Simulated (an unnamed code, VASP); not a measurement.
MoS2: VASP beside the unnamed code

```
S Mo
1.0
     3.12007    0.00000    0.00000
    -1.56004    2.70206    0.00000
     0.00000    0.00000   24.83308
S Mo
2 1
Direct
  0.33333 0.66667 0.58869
  0.33333 0.66667 0.71538
  0.00000 0.00000 0.65292
```

Alike in both runs: task single point; functional LDA; k mesh 12 × 12 × 1; occupations gaussian, width 0.04 eV; no spin polarisation.

|  | VASP | unnamed code |
| --- | --- | --- |
| version | VASP 6.6.1 | unnamed code |
| potentials or method | VASP PAW LDA potentials, release 64 (S, Mo_sv), cutoff 400 eV | scalar-relativistic, plane waves, PAW |
| valence electrons in the cell | 26 | 26 |

The unnamed code gave:

```
gap on the k mesh at the Fermi level (eV) : 1.87
least direct gap on the mesh (eV)         : 1.90
rms of the force components (eV/Å)        : 0.329
```

**Question.** Estimate VASP's values.

**Answer.** gap on the k mesh at the Fermi level (eV): 1.87; least direct gap on the mesh (eV): 1.90; rms of the force components (eV/Å): 0.325.

The unnamed code warns that its potentials were made for another functional, while VASP's fit it. LDA's correlation is that of Perdew and Zunger in VASP and of Perdew and Wang (1992) in the unnamed code. The unnamed code's warnings: xc potential rough in thin density.

Cost of the runs:

|  | VASP | unnamed code |
| --- | --- | --- |
| wall time | not given | 9.2 s |
| run on | 1 core | 2 threads |
| processor | Intel Xeon 8259CL | Intel Xeon Platinum 8259CL (Skylake/Cascade Lake) |
| launch command | `mpirun -np 1 vasp_std > vasp.out` | `dft run input.yaml --threads 2 --pin off --max-ram 5120MiB --backend cpu --events-out ev --progress --plain --runs-dir out` |

Each time is that of a single run on a host shared with other jobs, which can slow it. A time includes anything else that the run computed. The unnamed code was a development build. These times show the scale of the cost.
